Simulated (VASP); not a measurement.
Cu2O, 6 atoms in the cell. It takes space group Pn-3m (No. 224, cubic). The conventional cell has a = 4.288 Å, b = 4.288 Å, c = 4.288 Å, α = 90.00°, β = 90.00°, γ = 90.00°. Within 2.5 Å of Cu (site symmetry -3m) lie 2 O at 1.86 Å. Within 2.5 Å of O (site symmetry -43m) lie 4 Cu at 1.86 Å. 

| Property | Result |
| --- | --- |
| Program | VASP 6.6.1 |
| Task | single point |
| Functional | r2SCAN |
| Dispersion | D4 |
| Potentials or basis | VASP PAW PBE potentials, release 64 (Cu, O) |
| Cutoff | 660 eV |
| k mesh | 6 × 6 × 6 |
| Occupations | fermi-dirac, width 0.05 eV |
| Spin | no spin polarisation |
| Dipole correction | no |
| Further INCAR settings | ALGO = Normal; EDIFF = 1e-06; NBANDS = 37 |

Potentials or basis: VASP PAW PBE potentials, release 64 (Cu, O).

Launch:

```sh
$ cat potpaw_PBE.64/Cu/POTCAR potpaw_PBE.64/O/POTCAR > POTCAR
$ cp INCAR.step1 INCAR
$ mpirun -np 1 vasp_std > vasp.out
$ cp INCAR.step2 INCAR
$ mpirun -np 1 vasp_std > vasp.out
```

Hardware: 1 thread of Intel Xeon 8259CL, on a shared host.

**Question.** How long does it take, and how much memory?

**Answer.** Wall time 4.9 min on 1 thread of Intel Xeon 8259CL (shared host), peak memory 0.25 GiB. Counts: k points 20.
